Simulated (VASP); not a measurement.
# Tb4S (Im-3m) in VASP: further runs, part 2 of 2

VASP 6.6.1.

## (4) Relaxation of cell and atoms, PBE

Input file INCAR:

```
PREC     = Accurate       # precision mode
ENCUT    = 500            # plane-wave cutoff, eV
EDIFF    = 1E-7           # SCF threshold, eV
ISMEAR   = 0              # smearing method
SIGMA    = 0.1            # smearing width, eV
LREAL    = F              # projectors in reciprocal space
LASPH    = T              # aspherical terms in the spheres
NELM     = 200            # most SCF steps
ALGO     = Normal         # electronic algorithm
ISIF     = 3              # what is computed and relaxed
LWAVE    = F              # write WAVECAR
LCHARG   = F              # write CHGCAR
GGA      = PE             # functional
IBRION   = 2              # ionic algorithm
NSW      = 90             # ionic steps
EDIFFG   = -0.04          # ionic threshold
GGA_COMPAT= F            
NELMIN   = 4            
LMAXMIX  = 6              # l up to which the mixer works
```

Input file KPOINTS:

```
regular mesh
0
Gamma
  4 4 4
```

Input file POSCAR:

```
Tb4S
1.0
   -3.1839995600      3.1839995600      3.1839995600
    3.1839995600     -3.1839995600      3.1839995600
    3.1839995600      3.1839995600     -3.1839995600
Tb S
4 1
Direct
    0.0000000000      0.0000000000      0.5000000000
    0.5000000000      0.0000000000      0.0000000000
    0.0000000000      0.5000000000      0.0000000000
    0.5000000000      0.5000000000      0.5000000000
    0.0000000000      0.0000000000      0.0000000000
```

Potentials or basis: VASP PAW PBE potentials, release 64 (Tb_3, S), 4f in core.

Command:

```console
$ cat potpaw_PBE.64/Tb_3/POTCAR potpaw_PBE.64/S/POTCAR > POTCAR
$ mpirun -np 1 vasp_std > vasp.out
```

OUTCAR:

```text
PREC = Accurate
   ENCUT = 500
   EDIFF = 1E-7
   ISMEAR = 0
   LREAL = F
   LASPH = T
   NELM = 200
   ISIF = 3
   GGA = PE
   IBRION = 2
   NSW = 90
   EDIFFG = -0.04
   NELMIN = 4

 ion  position               nearest neighbor table
   1  0.000  0.000  0.500-   5 2.76   5 2.76   4 3.18   2 3.18   3 3.18   3 3.18   2 3.18   4 3.18

   2  0.500  0.000  0.000-   5 2.76   5 2.76   4 3.18   1 3.18   4 3.18   3 3.18   1 3.18   3 3.18

   3  0.000  0.500  0.000-   5 2.76   5 2.76   4 3.18   1 3.18   2 3.18   1 3.18   4 3.18   2 3.18

   4  0.500  0.500  0.500-   5 2.76   5 2.76   3 3.18   1 3.18   2 3.18   3 3.18   1 3.18   2 3.18

   5  0.000  0.000  0.000-   1 2.76   2 2.76   3 2.76   4 2.76   1 2.76   3 2.76   2 2.76   4 2.76

  LATTYP: Found a body centered cubic cell.
 ALAT       =     6.3679991200

  Lattice vectors:

 A1 = (  -3.1839995600,   3.1839995600,   3.1839995600)
 A2 = (   3.1839995600,  -3.1839995600,   3.1839995600)
 A3 = (   3.1839995600,   3.1839995600,  -3.1839995600)

Analysis of symmetry for initial positions (statically):
=====================================================================
 Subroutine PRICEL returns:
 Original cell was already a primitive cell.

 Routine SETGRP: Setting up the symmetry group for a
 body centered cubic supercell.

 Subroutine GETGRP returns: Found 48 space group operations
 (whereof 48 operations were pure point group operations)
 out of a pool of 48 trial point group operations.

The static configuration has the point symmetry O_h .

Analysis of symmetry for dynamics (positions and initial velocities):
=====================================================================
 Subroutine PRICEL returns:
 Original cell was already a primitive cell.

 Routine SETGRP: Setting up the symmetry group for a
 body centered cubic supercell.

 Subroutine GETGRP returns: Found 48 space group operations
 (whereof 48 operations were pure point group operations)
 out of a pool of 48 trial point group operations.

The dynamic configuration has the point symmetry O_h .

 Subroutine INISYM returns: Found 48 space group operations
[... 77 lines left out ...]
   PREC   = accura    normal or accurate (medium, high low for compatibility)
   ISTART =      0    job   : 0-new  1-cont  2-samecut
   ICHARG =      2    charge: 1-file 2-atom 10-const
   ISPIN  =      1    spin polarized calculation?
   LNONCOLLINEAR =      F non collinear calculations
   LSORBIT =      F    spin-orbit coupling
   LASPH  =      T    aspherical Exc in radial PAW
   ENCUT  =  500.0 eV  36.75 Ry    6.06 a.u.  10.05 10.05 10.05*2*pi/ulx,y,z
   NELM   =    200;   NELMIN=  4; NELMDL= -5     # of ELM steps
   EDIFF  = 0.1E-06   stopping-criterion for ELM
   LREAL  =      F    real-space projection
   EDIFFG = -.4E-01   stopping-criterion for IOM
   NSW    =     90    number of steps for IOM
   IBRION =      2    ionic relax: 0-MD 1-quasi-New 2-CG
   NFREE  =      1    steps in history (QN), initial steepest desc. (CG)
   ISIF   =      3    stress and relaxation
   ISYM   =      2    0-nonsym 1-usesym 2-fastsym
   POTIM  = 0.5000    time-step for ionic-motion
   TEBEG  =    0.0;   TEEND  =   0.0 temperature during run
   PSTRESS=    0.0 pullay stress
   NELECT =      42.0000    total number of electrons
   NUPDOWN=      -1.0000    fix difference up-down
   EMIN   =  10.00;   EMAX   =-10.00  energy-range for DOS
   EFERMI =   0.00;   METHOD = LEGACY
   ISMEAR =     0;   SIGMA  =   0.10  broadening in eV -4-tet -1-fermi 0-gaus
   EFERMI_NEDOS =   21; number of points for ismear=-14 and -15
   IALGO  =     38    algorithm
   IMIX   =      4    mixing-type and parameters
     AMIX     =   0.40;   BMIX     =  1.00
     AMIX_MAG =   1.60;   BMIX_MAG =  1.00
  volume/ion in A,a.u.               =      25.82       174.26
  Fermi-wavevector in a.u.,A,eV,Ry     =   1.125896  2.127635 17.247313  1.267642
  Thomas-Fermi vector in A             =   2.262575
   LORBIT       =      0    0 simple, 1 ext, 2 COOP (PROOUT), +10 PAW based schemes
   GGA     = PE    functional components
   LHFCALC =     F    Hartree Fock is set to
   AEXX    =    0.0000 exact exchange contribution
   IVDW    =     0    specifies the selected vdW correction
   LEPSILON=     F    determine dielectric tensor
   LRPA    =     F    only Hartree local field effects (RPA)
 conjugate gradient relaxation of ions
 non-spin polarized calculation
 Gauss-broadening in eV      SIGMA  =   0.10
  energy-cutoff  :      500.00
  volume of cell :      129.12
 maximum number of plane-waves:      3352
   NGX = 21   NGY = 21   NGZ = 21

--------------------------------------- Ionic step        1  -------------------------------------------

 number of electron      42.0000007 magnetization

 Free energy of the ion-electron system (eV)
  ---------------------------------------------------
  ext. energy  EPLUGINS =         0.00000000
  ---------------------------------------------------
  free energy    TOTEN  =       -23.38357619 eV

  energy without entropy =      -23.34585871  energy(sigma->0) =      -23.36471745

 E-fermi :   4.4630     XC(G=0): -10.3257

 val. band max:        4.4155086931   @ k =   0.2500   0.2500   0.0000
 cond. band min:       4.5041901565   @ k =   0.5000   0.5000   0.2500
 fundamental gap:      0.0886814634
 Fermi energy:         4.4629947136
[... 530 lines left out ...]
--------------------------------------- Ionic step        3  -------------------------------------------

 number of electron      42.0000010 magnetization

 Free energy of the ion-electron system (eV)
  ---------------------------------------------------
  ext. energy  EPLUGINS =         0.00000000
  ---------------------------------------------------
  free energy    TOTEN  =       -23.66727841 eV

  energy without entropy =      -23.62580793  energy(sigma->0) =      -23.64654317

 E-fermi :   3.8118     XC(G=0):  -9.8503

 val. band max:        3.7966645559   @ k =   0.5000   0.5000   0.5000
 cond. band min:       3.8540244523   @ k =   0.2500   0.0000   0.0000
 fundamental gap:      0.0573598964
 Fermi energy:         3.8118212416
[... 254 lines left out ...]
  FREE ENERGIE OF THE ION-ELECTRON SYSTEM (eV)
  ---------------------------------------------------
  free  energy   TOTEN  =       -23.6672784074 eV

  energy  without entropy=      -23.6258079343  energy(sigma->0) =      -23.64654317

 reached required accuracy - stopping structural energy minimisation
```

OSZICAR:

```text
N       E                     dE             d eps       ncg     rms          rms(c)
DAV:   1     0.196886429956E+03    0.19689E+03   -0.19561E+04   400   0.147E+03
DAV:   2     0.103724658282E+00   -0.19678E+03   -0.19493E+03   410   0.390E+02
DAV:   3    -0.222805309985E+02   -0.22384E+02   -0.22082E+02   590   0.695E+01
[... 29 lines left out ...]
DAV:   5    -0.236672475134E+02    0.31350E-05   -0.12131E-03   556   0.205E-01    0.874E-02
DAV:   6    -0.236672780755E+02   -0.30562E-04   -0.65836E-05   506   0.410E-02    0.310E-02
DAV:   7    -0.236672793498E+02   -0.12743E-05   -0.44606E-06   483   0.106E-02    0.653E-03
DAV:   8    -0.236672783890E+02    0.96076E-06   -0.96094E-07   409   0.403E-03    0.211E-03
DAV:   9    -0.236672784074E+02   -0.18389E-07   -0.11853E-07   233   0.198E-03
   3 F= -.23667278E+02 E0= -.23646543E+02  d E =-.283702E+00
```

CONTCAR:

```text
Tb4S
   1.00000000000000
    -3.3040580913796149    3.3040580913796149    3.3040580913796149
     3.3040580913796149   -3.3040580913796149    3.3040580913796149
     3.3040580913796149    3.3040580913796149   -3.3040580913796149
  Tb              S
     4     1
Direct
     0.0000000000000000    0.0000000000000000    0.5000000000000000
     0.5000000000000000    0.0000000000000000    0.0000000000000000
     0.0000000000000000    0.5000000000000000    0.0000000000000000
     0.5000000000000000    0.5000000000000000    0.5000000000000000
     0.0000000000000000    0.0000000000000000    0.0000000000000000

  0.00000000E+00  0.00000000E+00  0.00000000E+00
  0.00000000E+00  0.00000000E+00  0.00000000E+00
  0.00000000E+00  0.00000000E+00  0.00000000E+00
  0.00000000E+00  0.00000000E+00  0.00000000E+00
  0.00000000E+00  0.00000000E+00  0.00000000E+00
```

Wall time 34 s (1 thread of Intel Xeon 6975P-C (Granite Rapids), shared host); peak memory 0.25 GiB.

Results:

```
Free energy                           : -23.6673 eV
Relaxed volume                        : 28.86 Å³/atom
Relaxed cell                          : a = 5.723 Å, b = 5.723 Å, c = 5.723 Å, α = 109.47°, β = 109.47°, γ = 109.47°
Space group after relaxing (to 0.1 Å) : Im-3m (No. 229)
Energy gained by relaxing             : 56.7 meV/atom
Ionic steps                           : 3
Pressure after relaxing               : 0.0 GPa
Band gap on the k mesh                : zero (bands 21 and 22 overlap by 0.90 eV)
```

Step by step:
```tsv
step	energy change (eV)	largest force (eV/Å)	pressure (GPa)	volume (Å³)
1	0.0000	0.0000	6.61	129.12
2	-0.2537	0.0000	-1.63	150.06
3	-0.2837	0.0000	0.03	144.28
```

Final structure:
```
Tb S
1.0
    -3.30406    3.30406    3.30406
     3.30406   -3.30406    3.30406
     3.30406    3.30406   -3.30406
Tb S
4 1
Direct
  0.00000 0.00000 0.50000
  0.50000 0.00000 0.00000
  0.00000 0.50000 0.00000
  0.50000 0.50000 0.50000
  0.00000 0.00000 0.00000
```

Caveat: spin-orbit coupling is left out, which moves the levels of the heavy elements; the 4f electrons are frozen in the core, so they carry no moment and show no levels; the run has no spin polarisation. With open d or f shells a metallic result of PBE can be an artefact of self-interaction; +U or a hybrid may open a gap.

## (5) Single point, PBE

This run uses another cell than the first one, of 28.75 Å³/atom.

Input file INCAR:

```
ALGO = Normal ; EDIFF = 1E-6
ENCUT = 500 ; GGA = PE
GGA_COMPAT = F ; ISIF = 2
ISMEAR = 0 ; LASPH = T
LCHARG = F ; LMAXMIX = 6
LREAL = F ; LWAVE = F
NBANDS = 29 ; NELM = 200
PREC = Accurate ; SIGMA = 0.1
```

Input file KPOINTS:

```
k-points
0
Gamma
  8 8 8
```

POSCAR, as its differences from that of step 4:

```diff
@@ -2,5 +2,5 @@
 1.0
-   -3.1839995600      3.1839995600      3.1839995600
-    3.1839995600     -3.1839995600      3.1839995600
-    3.1839995600      3.1839995600     -3.1839995600
+   -3.2999513121      3.2999513121      3.2999513121
+    3.2999513121     -3.2999513121      3.2999513121
+    3.2999513121      3.2999513121     -3.2999513121
 Tb S
```

Command:

```console
$ cat potpaw_PBE.64/Tb_3/POTCAR potpaw_PBE.64/S/POTCAR > POTCAR
$ mpirun -np 1 vasp_std > vasp.out
```

Wall time 44 s (1 thread of Intel Xeon 6975P-C (Granite Rapids), shared host); peak memory 0.3 GiB.

The run converged. Its results:

| Quantity | Value |
| --- | --- |
| Free energy | -23.6634 eV |
| Pressure | 0.2 GPa |
| Band gap on the k mesh | zero (bands 21 and 22 overlap by 0.90 eV) |

Levels at points of the mesh, in eV from the Fermi level:
| k point | band 17 | band 18 | band 19 | band 20 | band 21 | band 22 | band 23 | band 24 | band 25 | band 26 |
| --- | --- | --- | --- | --- | --- | --- | --- | --- | --- | --- |
| (0.00, 0.00, 0.00) | -3.81 | -2.12 | -2.12 | -0.89 | -0.89 | -0.43 | -0.43 | -0.43 | 2.58 | 2.58 |
| (0.50, 0.00, 0.00) | -1.72 | -1.69 | -0.68 | -0.31 | 0.15 | 0.26 | 0.55 | 1.07 | 1.70 | 1.83 |
| (0.50, 0.50, 0.50) | -1.21 | -1.21 | -1.21 | -0.04 | -0.04 | -0.04 | 0.20 | 0.20 | 1.39 | 1.39 |

Caveat: spin-orbit coupling is left out, which moves the levels of the heavy elements; the 4f electrons are frozen in the core, so they carry no moment and show no levels; the run has no spin polarisation. Spin polarisation is off, so any magnetic state and its effect on volume and gap are missing.

## (6) Single point, PBE

This run uses another cell than the first one, of 28.75 Å³/atom.

Input file INCAR:

```
SYSTEM = Tb4S
PREC = Accurate
ENCUT = 500
EDIFF = 1E-6
ISMEAR = 0
SIGMA = 0.1
LREAL = .False.
LASPH = .True.
NELM = 200
ALGO = Normal
ISIF = 2
LWAVE = .False.
LCHARG = .True.
GGA = PE
LELF = .True.
LVHAR = .True.
NBANDS = 29
GGA_COMPAT = .False.
LMAXMIX = 6
```

Input file KPOINTS:

```
regular mesh
0
Gamma
  8 8 8
  0 0 0
```

POSCAR is that of step 5.

Potentials or basis: VASP PAW PBE potentials, release 64 (Tb_3, S), 4f in core.

Command:

```console
$ cat potpaw_PBE.64/Tb_3/POTCAR potpaw_PBE.64/S/POTCAR > POTCAR
$ mpirun -np 1 vasp_std > vasp.out
```

Wall time 46 s (1 thread of Intel Xeon 6975P-C (Granite Rapids), shared host); peak memory 0.3 GiB.

Results (log left out):

```
Free energy            : -23.6634 eV
Pressure               : 0.2 GPa
Band gap on the k mesh : zero (bands 21 and 22 overlap by 0.90 eV)
```

Levels at points of the mesh, in eV from the Fermi level:
| k point | band 17 | band 18 | band 19 | band 20 | band 21 | band 22 | band 23 | band 24 | band 25 | band 26 |
| --- | --- | --- | --- | --- | --- | --- | --- | --- | --- | --- |
| (0.00, 0.00, 0.00) | -3.81 | -2.12 | -2.12 | -0.89 | -0.89 | -0.43 | -0.43 | -0.43 | 2.58 | 2.58 |
| (0.50, 0.00, 0.00) | -1.72 | -1.69 | -0.68 | -0.31 | 0.15 | 0.26 | 0.55 | 1.07 | 1.70 | 1.83 |
| (0.50, 0.50, 0.50) | -1.21 | -1.21 | -1.21 | -0.04 | -0.04 | -0.04 | 0.20 | 0.20 | 1.39 | 1.39 |

Caveat: spin-orbit coupling is left out, which moves the levels of the heavy elements; the 4f electrons are frozen in the core, so they carry no moment and show no levels; the run has no spin polarisation.

## (7) Overview

```tsv
task	cell	k mesh	gap on the mesh (eV)	pressure (GPa)
single point	a = 5.515 Å, angles 109.5°, 5 atoms	4 × 4 × 4	none	6.6
single point	a = 5.727 Å, angles 109.5°, 5 atoms	4 × 4 × 4	none	-0.1
relaxation of cell and atoms	relaxed from a = 5.515 Å, angles 109.5°, 5 atoms	4 × 4 × 4	none	0.0
single point	a = 5.716 Å, angles 109.5°, 5 atoms	8 × 8 × 8	none	0.2
```

Alike in all rows: level PBE; potentials or basis VASP PAW PBE potentials, release 64 (Tb_3, S), 4f in core; no spin polarisation; cutoff (eV) 500; smearing gaussian 0.1 eV.

Caveats: spin-orbit coupling is left out, which moves the levels of the heavy elements; the 4f electrons are frozen in the core, so they carry no moment and show no levels; the run has no spin polarisation; the cell stands under pressure (at least some runs).

Absolute energies hang on the potentials; compare differences alone.
